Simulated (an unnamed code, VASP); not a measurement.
One calculation of Bi2Se3, two programs

```xyz
5
Lattice="2.0937 1.2088 10.4340 -2.0937 1.2088 10.4340 0.0000 -2.4175 10.4340" Properties=species:S:1:pos:R:3 pbc="T T T"
Bi    0.0000    0.0000   12.3829
Bi    0.0000    0.0000   18.9192
Se    0.0000    0.0000    0.0000
Se    0.0000    0.0000    6.9187
Se    0.0000    0.0000   24.3834
```

Alike in both runs: functional PBE; k mesh 6 × 6 × 6; no spin polarisation.

The unnamed code relaxed the structure, and its values are those at the end. VASP's run is a single point on that final structure, the one shown.

|  | VASP | unnamed code |
| --- | --- | --- |
| version | VASP 6.6.1 | unnamed code |
| potentials or method | VASP PAW PBE potentials, release 64 (Bi_d, Se) | scalar-relativistic, plane waves, PAW |
| plane-wave cutoff (eV) | 520 | 420 |
| occupations | gaussian, width 0.01 eV | fixed |
| valence electrons in the cell | 48 | 78 |

|  | VASP | unnamed code | unnamed code less VASP |
| --- | --- | --- | --- |
| gap on the k mesh at the Fermi level (eV) | 0.69 | 0.69 | +0.003 |
| least direct gap on the mesh (eV) | 0.71 | 0.71 | 0.000 |
| pressure (GPa) | 0.0 | 0.0 | -0.01 |
| rms of the force components (eV/Å) | 0.005 | 0.000 | -0.0048 |

VASP's potentials hold 48 valence electrons a cell and the unnamed code's 78, so a difference there can come from the potentials and not from the codes.

Spin-orbit coupling is off throughout.

How long it took:

- unnamed code: 22 s of wall time on 2 threads of an Arm Neoverse V1, started by `dft run input.yaml --threads 2 --pin off --max-ram 6144MiB --backend cpu --events-out ev --progress --plain --runs-dir out`.

Each run was timed once on a host shared with other jobs, which can slow it. The unnamed code's time covers its whole relaxation, of 2 steps. The unnamed code was a development build.
